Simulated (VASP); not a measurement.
# AlN in VASP: notebook

Runs on AlN. Level: r2SCAN. Tasks: single point.

Program: VASP 6.6.1. These are calculated values, not measurements. Logs are shortened: lines on timing, memory, paths and dates and some standing lists are left out, and cuts for length are marked.

## Step 1: The cell of the first run

The cell holds a slab with vacuum, 2 atoms: a = 3.010 Å, b = 3.010 Å, c = 28.000 Å, α = 90.00°, β = 90.00°, γ = 120.00°.

## Step 2: Single point, r2SCAN

File POSCAR:

```
AlN
1.0
    3.0100000000      0.0000000000      0.0000000000
   -1.5050000000      2.6067364654      0.0000000000
    0.0000000000      0.0000000000     28.0000000000
Al N
1 1
Direct
    0.3333333333      0.6666666667      0.5101964286
    0.6666666667      0.3333333333      0.4898035714
```

File INCAR.step1:

```
SYSTEM = AlN
ALGO = Normal
DIPOL = 0.5 0.5 0.500
EDIFF = 1E-5
ENCUT = 580
GGA = PE
GGA_COMPAT = .False.
IDIPOL = 3
ISMEAR = 0
LASPH = .True.
LCHARG = .False.
LDIPOL = .True.
LREAL = .False.
LWAVE = .True.
NBANDS = 11
NELM = 120
NELMDL = -8
PREC = Accurate
SIGMA = 0.02
```

File INCAR.step2:

```
SYSTEM = AlN
ALGO = Normal
DIPOL = 0.5 0.5 0.500
EDIFF = 1E-6
ENCUT = 580
GGA_COMPAT = .False.
IDIPOL = 3
ISIF = 2
ISMEAR = 0
ISTART = 1
LASPH = .True.
LCHARG = .False.
LDIPOL = .True.
LMIXTAU = .True.
LREAL = .False.
LWAVE = .False.
METAGGA = R2SCAN
NBANDS = 11
NELM = 120
PREC = Accurate
SIGMA = 0.02
```

File KPOINTS:

```
k-points
0
Gamma
  9 9 1
  0 0 0
```

Potentials or basis: VASP PAW PBE potentials, release 64 (Al, N).

Started as:

```sh
cat potpaw_PBE.64/Al/POTCAR potpaw_PBE.64/N/POTCAR > POTCAR
cp INCAR.step1 INCAR
mpirun -np 1 vasp_std > vasp.out
cp INCAR.step2 INCAR
mpirun -np 1 vasp_std > vasp.out
```

OUTCAR:

```text
SYSTEM = AlN
   EDIFF = 1E-6
   ENCUT = 580
   ISIF = 2
   ISMEAR = 0
   ISTART = 1
   LASPH = .True.
   LREAL = .False.
   METAGGA = R2SCAN
   NELM = 120
   PREC = Accurate

 ion  position               nearest neighbor table
   1  0.333  0.667  0.510-   2 1.83   2 1.83   2 1.83
   2  0.667  0.333  0.490-   1 1.83   1 1.83   1 1.83

  LATTYP: Found a hexagonal cell.
 ALAT       =     3.0100000000
 C/A-ratio  =     9.3023255814

  Lattice vectors:

 A1 = (   3.0100000000,   0.0000000000,   0.0000000000)
 A2 = (  -1.5050000000,   2.6067364654,   0.0000000000)
 A3 = (   0.0000000000,   0.0000000000,  28.0000000000)

Analysis of symmetry for initial positions (statically):
=====================================================================
 Subroutine PRICEL returns:
 Original cell was already a primitive cell.

 Routine SETGRP: Setting up the symmetry group for a
 hexagonal supercell.

 Subroutine GETGRP returns: Found  6 space group operations
 (whereof  6 operations were pure point group operations)
 out of a pool of 24 trial point group operations.

The static configuration has the point symmetry C_3v.

Analysis of symmetry for dynamics (positions and initial velocities):
=====================================================================
 Subroutine PRICEL returns:
 Original cell was already a primitive cell.

 Routine SETGRP: Setting up the symmetry group for a
 hexagonal supercell.

 Subroutine GETGRP returns: Found  6 space group operations
 (whereof  6 operations were pure point group operations)
 out of a pool of 24 trial point group operations.

The dynamic configuration has the point symmetry C_3v.

 Subroutine INISYM returns: Found  6 space group operations
 (whereof  6 operations are pure point group operations),
 and found     1 'primitive' translations

----------------------------------------------------------------------------------------

                                     Primitive cell

  volume of cell :     219.6957

  direct lattice vectors                    reciprocal lattice vectors
     3.010000000  0.000000000  0.000000000     0.332225914  0.191810721  0.000000000
    -1.505000000  2.606736465  0.000000000     0.000000000  0.383621441  0.000000000
     0.000000000  0.000000000 28.000000000     0.000000000  0.000000000  0.035714286

  length of vectors
     3.010000000  3.010000000 28.000000000     0.383621441  0.383621441  0.035714286

[... 80 lines left out ...]
   EMIN   =  10.00;   EMAX   =-10.00  energy-range for DOS
   EFERMI =   0.00;   METHOD = LEGACY
   ISMEAR =     0;   SIGMA  =   0.02  broadening in eV -4-tet -1-fermi 0-gaus
   EFERMI_NEDOS =   21; number of points for ismear=-14 and -15
   IALGO  =     38    algorithm
   IMIX   =      4    mixing-type and parameters
     AMIX     =   0.40;   BMIX     =  1.00
     AMIX_MAG =   1.60;   BMIX_MAG =  1.00
  volume/ion in A,a.u.               =     109.85       741.29
  Fermi-wavevector in a.u.,A,eV,Ry     =   0.542622  1.025407  4.006085  0.294439
  Thomas-Fermi vector in A             =   1.570734
   LORBIT       =      0    0 simple, 1 ext, 2 COOP (PROOUT), +10 PAW based schemes
   METAGGA = R2SCAN    functional components
   LHFCALC =     F    Hartree Fock is set to
   AEXX    =    0.0000 exact exchange contribution
   IVDW    =     0    specifies the selected vdW correction
   LEPSILON=     F    determine dielectric tensor
   LRPA    =     F    only Hartree local field effects (RPA)
 non-spin polarized calculation
 Gauss-broadening in eV      SIGMA  =   0.02
  energy-cutoff  :      580.00
  volume of cell :      219.70
 maximum number of plane-waves:      7008
 NGX is ok and might be reduce to    24
   NGX = 11   NGY = 11   NGZ =109

 number of electron       8.0000000 magnetization

 dipolmoment           0.000000      0.000000     -0.163214 electrons x Angstroem

 Free energy of the ion-electron system (eV)
  ---------------------------------------------------
  ext. energy  EPLUGINS =         0.00000000
  ---------------------------------------------------
  free energy    TOTEN  =       -16.95842708 eV

  energy without entropy =      -16.95842708  energy(sigma->0) =      -16.95842708

 E-fermi :  -4.5577     XC(G=0):  -1.5648

 val. band max:       -4.6731239349   @ k =   0.0000   0.0000   0.0000
 cond. band min:      -3.0310546269   @ k =   0.0000   0.0000   0.0000
 fundamental gap:      1.6420693080
 Fermi energy:        -4.5576611915

 k-point     1 :       0.0000    0.0000    0.0000
  band No.  band energies     occupation
      1     -19.3227      2.00000
      2      -8.0464      2.00000
      3      -4.6731      2.00000
      4      -4.6731      2.00000
      5      -3.0311      0.00000
      6      -0.6467      0.00000
      7      -0.0966      0.00000
      8       0.8568      0.00000
      9       2.1101      0.00000
     10       3.0314      0.00000
     11       3.2457      0.00000
[... 141 lines left out ...]
 k-point    12 :       0.3333    0.3333    0.0000
  band No.  band energies     occupation
      1     -17.5252      2.00000
      2      -8.1416      2.00000
      3      -8.1312      2.00000
      4      -4.9077      2.00000
      5       0.0662      0.00000
      6       1.3998      0.00000
      7       3.9056      0.00000
      8       6.4965      0.00000
      9       6.5562      0.00000
     10       6.7484      0.00000
     11       7.0631      0.00000

------------------------ aborting loop because EDIFF is reached ----------------------------------------

 vacuum level on the upper side and lower side of the slab       (xc-potential included)        -1.852         1.845

  FORCE on cell =-STRESS in cart. coord.  units (eV):
  Direction    XX          YY          ZZ          XY          YZ          ZX
  --------------------------------------------------------------------------------------
  -------------------------------------------------------------------------------------
  Total        1.4570849      1.4570849     -2.0011081      0.0000000      0.0000000      0.0000000
  in kB       10.6260970     10.6260970    -14.5935008      0.0000000      0.0000000      0.0000000
  external PRESSURE =       2.2195644 kB  Pullay stress =       0.0000000 kB

 VOLUME and BASIS-vectors are now :
 -----------------------------------------------------------------------------
  energy-cutoff  :      580.00
  volume of cell :      219.70
      direct lattice vectors                 reciprocal lattice vectors
     3.010000000  0.000000000  0.000000000     0.332225914  0.191810721  0.000000000
    -1.505000000  2.606736465  0.000000000     0.000000000  0.383621441  0.000000000
     0.000000000  0.000000000 28.000000000     0.000000000  0.000000000  0.035714286

 POSITION                                       TOTAL-FORCE (eV/Angst)
 -----------------------------------------------------------------------------------
     -0.00000      1.73782     14.28550         0.000000      0.000000     -3.511408
      1.50500      0.86891     13.71450        -0.000000      0.000000      3.511408
 -----------------------------------------------------------------------------------
    total drift:                                0.000000     -0.000000     -0.000115

  FREE ENERGIE OF THE ION-ELECTRON SYSTEM (eV)
  ---------------------------------------------------
  free  energy   TOTEN  =       -16.9584270822 eV

  energy  without entropy=      -16.9584270822  energy(sigma->0) =      -16.95842708

 vacuum level on the upper side and lower side of the slab        -0.776         2.987
```

OUTCAR.step1:

```text
SYSTEM = AlN
   EDIFF = 1E-5
   ENCUT = 580
   GGA = PE
   ISMEAR = 0
   LASPH = .True.
   LREAL = .False.
   NELM = 120
[... 379 lines left out ...]
     -0.00000      1.73782     14.28550        -0.000000      0.000000     -3.070219
      1.50500      0.86891     13.71450         0.000000     -0.000000      3.070219
 -----------------------------------------------------------------------------------
    total drift:                               -0.000000      0.000000     -0.000084

  FREE ENERGIE OF THE ION-ELECTRON SYSTEM (eV)
  ---------------------------------------------------
  free  energy   TOTEN  =       -12.8823647839 eV

  energy  without entropy=      -12.8823647839  energy(sigma->0) =      -12.88236478

 vacuum level on the upper side and lower side of the slab        -0.685         2.887
```

Run time: 3.9 min. Hardware: 1 thread of Intel Xeon 8481C, shared host; peak memory 0.4 GiB.

Results:

```yaml
Free_energy: -16.9584 eV
Largest_force: 3.511 eV/Å
Band_gap_on_the_k_mesh: 1.64 eV
```

Forces in eV/Å, atoms in the order of the input:
```
Al   0.000  0.000 -3.511
N    0.000  0.000  3.511
```

Caveat: the PAW data sets were made with another functional, which shifts forces and pressure a little.

## Step 3: Single point, r2SCAN

This run uses another cell than the first one.

File POSCAR:

```
AlN
1.0
    3.0600000000      0.0000000000      0.0000000000
   -1.5300000000      2.6500377356      0.0000000000
    0.0000000000      0.0000000000     28.0000000000
Al N
1 1
Direct
    0.3333333333      0.6666666667      0.5178571429
    0.6666666667      0.3333333333      0.4821428571
```

INCAR.step1 is that of step 2.

INCAR.step2 is that of step 2.

KPOINTS is that of step 2.

Potentials or basis: VASP PAW PBE potentials, release 64 (Al, N).

Started as:

```sh
cat potpaw_PBE.64/Al/POTCAR potpaw_PBE.64/N/POTCAR > POTCAR
cp INCAR.step1 INCAR
mpirun -np 1 vasp_std > vasp.out
cp INCAR.step2 INCAR
mpirun -np 1 vasp_std > vasp.out
```

Wall time 4.3 min (1 thread of Intel Xeon 8481C, shared host); peak memory 0.41 GiB.

Results (log left out):

| Quantity | Value |
| --- | --- |
| Free energy | -14.7328 eV |
| Largest force | 6.284 eV/Å |
| Band gap on the k mesh | zero (bands 4 and 5 overlap by 0.12 eV) |

Forces in eV/Å, atoms in the order of the input:
```
Al   0.000  0.000 -6.284
N    0.000  0.000  6.284
```

Levels at points of the mesh, in eV from the Fermi level:
```
           k point  band 1  band 2  band 3  band 4  band 5  band 6  band 7  band 8
(0.00, 0.00, 0.00)  -14.76   -5.27   -0.23    0.12    0.12    2.96    3.60    4.57
```

Caveat: the PAW data sets were made with another functional, which shifts forces and pressure a little.

## Step 4: Single point, r2SCAN

This run uses another cell than the first one.

File POSCAR:

```
AlN
1.0
    3.0600000000      0.0000000000      0.0000000000
   -1.5300000000      2.6500377356      0.0000000000
    0.0000000000      0.0000000000     28.0000000000
Al N
1 1
Direct
    0.3333333333      0.6666666667      0.5076607143
    0.6666666667      0.3333333333      0.4923392857
```

File INCAR.step1:

```
PREC = Accurate
ENCUT = 580
ISMEAR = 0
SIGMA = 0.02
LREAL = F
LASPH = T
NELM = 120
LDIPOL = T
IDIPOL = 3
DIPOL = 0.5 0.5 0.500
NBANDS = 11
GGA = PE
ALGO = Normal
EDIFF = 1E-5
LWAVE = T
LCHARG = F
GGA_COMPAT = F
NELMDL = -8
```

File INCAR.step2:

```
PREC = Accurate
ENCUT = 580
EDIFF = 1E-6
ISMEAR = 0
SIGMA = 0.02
LREAL = F
LASPH = T
NELM = 120
ALGO = Normal
ISIF = 2
LWAVE = F
LCHARG = F
LDIPOL = T
IDIPOL = 3
DIPOL = 0.5 0.5 0.500
METAGGA = R2SCAN
LMIXTAU = T
NBANDS = 11
ISTART = 1
GGA_COMPAT = F
```

File KPOINTS:

```
Automatic mesh
0
Gamma
  9 9 1
```

Started as:

```sh
cat potpaw_PBE.64/Al/POTCAR potpaw_PBE.64/N/POTCAR > POTCAR
cp INCAR.step1 INCAR
mpirun -np 1 vasp_std > vasp.out
cp INCAR.step2 INCAR
mpirun -np 1 vasp_std > vasp.out
```

It took 3.7 min on 1 thread of Intel Xeon 8481C, shared host; peak memory 0.41 GiB.

The run converged. Its results:

```
Free energy            : -17.4332 eV
Largest force          : 2.699 eV/Å
Band gap on the k mesh : 2.32 eV (least direct gap 2.52 eV)
```

Forces on the atoms (eV/Å):
```
Al   0.000  0.000 -2.699
N    0.000  0.000  2.699
```

Levels at points of the mesh, in eV from the valence-band top:
| k point | band 2 | band 3 | band 4 | band 5 | band 6 | band 7 |
| --- | --- | --- | --- | --- | --- | --- |
| (0.00, 0.00, 0.00) | -2.78 | -0.20 | -0.20 | 2.32 | 4.47 | 5.01 |

Caveat: the PAW data sets were made with another functional, which shifts forces and pressure a little.

## Step 5: Single point, r2SCAN

File POSCAR:

```
AlN
1.0
    3.0100000000      0.0000000000      0.0000000000
   -1.5050000000      2.6067364654      0.0000000000
    0.0000000000      0.0000000000     28.0000000000
Al N
1 1
Direct
    0.3333333333      0.6666666667      0.5051071429
    0.6666666667      0.3333333333      0.4948928571
```

File INCAR.step1:

```
ALGO = Normal ; DIPOL = 0.5 0.5 0.500
EDIFF = 1E-5 ; ENCUT = 580
GGA = PE ; GGA_COMPAT = F
IDIPOL = 3 ; ISMEAR = 0
LASPH = T ; LCHARG = F
LDIPOL = T ; LREAL = F
LWAVE = T ; NBANDS = 11
NELM = 120 ; NELMDL = -8
PREC = Accurate ; SIGMA = 0.02
```

File INCAR.step2:

```
ALGO = Normal ; DIPOL = 0.5 0.5 0.500
EDIFF = 1E-6 ; ENCUT = 580
GGA_COMPAT = F ; IDIPOL = 3
ISIF = 2 ; ISMEAR = 0
ISTART = 1 ; LASPH = T
LCHARG = F ; LDIPOL = T
LMIXTAU = T ; LREAL = F
LWAVE = F ; METAGGA = R2SCAN
NBANDS = 11 ; NELM = 120
PREC = Accurate ; SIGMA = 0.02
```

File KPOINTS:

```
k-points
0
Gamma
  9 9 1
```

Started as:

```sh
cat potpaw_PBE.64/Al/POTCAR potpaw_PBE.64/N/POTCAR > POTCAR
cp INCAR.step1 INCAR
mpirun -np 1 vasp_std > vasp.out
cp INCAR.step2 INCAR
mpirun -np 1 vasp_std > vasp.out
```

It took 4.3 min on 1 thread of Intel Xeon 8481C, shared host; peak memory 0.4 GiB.

The run converged. Its results:

```
Free energy            : -17.6813 eV
Largest force          : 1.636 eV/Å
Band gap on the k mesh : 2.84 eV (least direct gap 3.22 eV)
```

Forces in eV/Å, atoms in the order of the input:
```
Al   0.000  0.000 -1.636
N    0.000  0.000  1.636
```

Levels at points of the mesh, in eV from the valence-band top:
```csv
k point,band 1,band 2,band 3,band 4,band 5,band 6,band 7,band 8
"(0.00, 0.00, 0.00)",-14.70,-2.69,-0.38,-0.38,2.84,4.72,5.26,6.10
```

Caveat: the PAW data sets were made with another functional, which shifts forces and pressure a little.

## Step 6: Single point, r2SCAN

This run uses another cell than the first one.

File POSCAR:

```
AlN
1.0
    2.9600000000      0.0000000000      0.0000000000
   -1.4800000000      2.5634351952      0.0000000000
    0.0000000000      0.0000000000     28.0000000000
Al N
1 1
Direct
    0.3333333333      0.6666666667      0.5025535714
    0.6666666667      0.3333333333      0.4974464286
```

File INCAR.step1:

```
SYSTEM = AlN
PREC = Accurate
ENCUT = 580
ISMEAR = 0
SIGMA = 0.02
LREAL = .False.
LASPH = .True.
NELM = 120
LDIPOL = .True.
IDIPOL = 3
DIPOL = 0.5 0.5 0.500
NBANDS = 11
GGA = PE
ALGO = Normal
EDIFF = 1E-5
LWAVE = .True.
LCHARG = .False.
GGA_COMPAT = .False.
NELMDL = -8
```

File INCAR.step2:

```
SYSTEM = AlN
PREC = Accurate
ENCUT = 580
EDIFF = 1E-6
ISMEAR = 0
SIGMA = 0.02
LREAL = .False.
LASPH = .True.
NELM = 120
ALGO = Normal
ISIF = 2
LWAVE = .False.
LCHARG = .True.
LDIPOL = .True.
IDIPOL = 3
DIPOL = 0.5 0.5 0.500
METAGGA = R2SCAN
LMIXTAU = .True.
LELF = .True.
LVHAR = .True.
LVACPOTAV = .True.
NBANDS = 11
ISTART = 1
GGA_COMPAT = .False.
```

File KPOINTS:

```
regular mesh
0
Gamma
  9 9 1
  0 0 0
```

Potentials or basis: VASP PAW PBE potentials, release 64 (Al, N).

Started as:

```sh
cat potpaw_PBE.64/Al/POTCAR potpaw_PBE.64/N/POTCAR > POTCAR
cp INCAR.step1 INCAR
mpirun -np 1 vasp_std > vasp.out
cp INCAR.step2 INCAR
mpirun -np 1 vasp_std > vasp.out
```

Wall time 6.5 min (1 thread of Intel Xeon 8481C, shared host); peak memory 0.4 GiB.

The run converged. Its results:

| Quantity | Value |
| --- | --- |
| Free energy | -17.6909 eV |
| Largest force | 0.704 eV/Å |
| Band gap on the k mesh | 3.46 eV (least direct gap 3.92 eV) |

Forces in eV/Å, atoms in the order of the input:
```
Al   0.000  0.000 -0.704
N    0.000  0.000  0.704
```

Levels at points of the mesh, in eV from the valence-band top:
| k point | band 1 | band 2 | band 3 | band 4 | band 5 | band 6 | band 7 | band 8 | band 9 |
| --- | --- | --- | --- | --- | --- | --- | --- | --- | --- |
| (0.00, 0.00, 0.00) | -14.87 | -2.67 | -0.46 | -0.46 | 3.46 | 5.14 | 5.59 | 6.14 | 6.41 |

Caveat: the PAW data sets were made with another functional, which shifts forces and pressure a little.

## Step 7: Overview

```tsv
cell	gap on the mesh (eV)	largest force (eV/Å)
a = 3.010, b = 3.010, c = 28.000 Å, angles 90.0, 90.0, 120.0°, 2 atoms, atomic positions A	1.64	3.51
a = 3.060, b = 3.060, c = 28.000 Å, angles 90.0, 90.0, 120.0°, 2 atoms, atomic positions B	none	6.28
a = 3.060, b = 3.060, c = 28.000 Å, angles 90.0, 90.0, 120.0°, 2 atoms, atomic positions C	2.32	2.70
a = 3.010, b = 3.010, c = 28.000 Å, angles 90.0, 90.0, 120.0°, 2 atoms, atomic positions D	2.84	1.64
a = 2.960, b = 2.960, c = 28.000 Å, angles 90.0, 90.0, 120.0°, 2 atoms, atomic positions E	3.46	0.70
```

Alike in all rows: task single point; level r2SCAN; potentials or basis VASP PAW PBE potentials, release 64 (Al, N); no spin polarisation; k mesh 9 × 9 × 1; cutoff (eV) 580; smearing gaussian 0.02 eV.

Caveats: the PAW data sets were made with another functional, which shifts forces and pressure a little.

Absolute energies hang on the potentials; compare differences alone.

The gap in the log of VASP goes by the Fermi energy; the results here count the filled bands.